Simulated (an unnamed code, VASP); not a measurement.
## Two plane-wave programs on In2SbSe3

The input INCAR:

```
SYSTEM = In2SbSe3
PREC     = Accurate       ! precision mode
ENCUT    = 600            ! plane-wave cutoff, eV
EDIFF    = 1E-7           ! SCF threshold, eV
ISMEAR   = 0              ! smearing method
SIGMA    = 0.1            ! smearing width, eV
LREAL    = .FALSE.        ! projectors in reciprocal space
LASPH    = .TRUE.         ! aspherical terms in the spheres
NELM     = 100            ! most SCF steps
ALGO     = Normal         ! electronic algorithm
ISIF     = 3              ! what is computed and relaxed
LWAVE    = .FALSE.        ! write WAVECAR
LCHARG   = .FALSE.        ! write CHGCAR
GGA      = PE             ! functional
IBRION   = 2              ! ionic algorithm
NSW      = 100            ! ionic steps
EDIFFG   = -0.01          ! ionic threshold
```

The input KPOINTS:

```
regular mesh
0
G
  10 10 4
  0 0 0
```

Contents of POSCAR:

```
In2SbSe3
1.0
    4.0648259026      0.0000000000      0.0000000000
    0.0000000000      4.0648259026      0.0000000000
    0.0000000000      0.0000000000      9.5119180911
In Sb Se
2 1 3
Direct
    0.0000000000      0.5000000000      0.6693128768
    0.5000000000      0.0000000000      0.3306871232
    0.0000000000      0.0000000000      0.0000000000
    0.5000000000      0.5000000000      0.0000000000
    0.0000000000      0.5000000000      0.3672837293
    0.5000000000      0.0000000000      0.6327162707
```

Input for the unnamed code:

```yaml
crystal:
  lattice:
    - [4.0648259026, 0.0, 0.0]
    - [0.0, 4.0648259026, 0.0]
    - [0.0, 0.0, 9.5119180911]
  atoms:
    - { symbol: In, position: [0.0, 0.5, 0.6693128768] }
    - { symbol: In, position: [0.5, 0.0, 0.3306871232] }
    - { symbol: Sb, position: [0.0, 0.0, 0.0] }
    - { symbol: Se, position: [0.5, 0.5, 0.0] }
    - { symbol: Se, position: [0.0, 0.5, 0.3672837293] }
    - { symbol: Se, position: [0.5, 0.0, 0.6327162707] }
basis:
  ecutwfc: 420
kpoints:
  mp_grid: { grid: [10, 10, 4] }
hamiltonian:
  xc: pbe
scf:
  occupations: { method: gaussian, width: 0.1 }
output:
  forces: true
  stress: true
  eigenvalues: true
  write_density: true
  write_potential: true
  elf: true
  volumetric_format: npy
relax:
  adjacent_minimum: "off"
  f_tol: 0.01
  max_steps: 80
  cell: { stress_tol: 0.05 }
```

Change from the starting cell: species swapped into the Hf2CuSb3 type (P-4m2, No. 115).

Alike in both runs: task relaxation of cell and atoms; functional PBE; k mesh 10 × 10 × 4; occupations gaussian, width 0.1 eV; no spin polarisation.

|  | VASP | unnamed code |
| --- | --- | --- |
| version | VASP 6.6.1 | unnamed code |
| potentials or method | VASP PAW PBE potentials, release 64 (In_d, Sb, Se) | scalar-relativistic, plane waves, PAW |
| plane-wave cutoff (eV) | 600 | 420 |
| valence electrons in the cell | 49 | 89 |

VASP gave:

| Item | Value |
| --- | --- |
| gap on the k mesh at the Fermi level, each at its own relaxed structure (eV) | none |
| relaxed volume (Å³/atom) | 26.57 |
| relaxed length of the cell vector where the two differ most in proportion (Å) | 9.846 |

Task: Which values does the unnamed code return?

Result: gap on the k mesh at the Fermi level, each at its own relaxed structure (eV): none; relaxed volume (Å³/atom): 26.56; relaxed length of the cell vector where the two differ most in proportion (Å): 9.843.

A gap of «none» marks a metal or a gap that the smearing closes. VASP's potentials hold 49 valence electrons a cell and the unnamed code's 89, so a difference there can come from the potentials and not from the codes.

Spin-orbit coupling is off throughout.

Cost of the runs:

- unnamed code: 113 s of wall time on 1 thread of an AMD EPYC 9R45 (Zen 5), started by `dft run input.yaml --threads 1 --pin off --max-ram 2560MiB --backend cpu --events-out ev --progress --plain --runs-dir out`.

Each time is that of a single run on a shared host, so it is rough. The unnamed code's time covers its whole relaxation, of 7 steps. The unnamed code was a development build. These times show the scale of the cost.
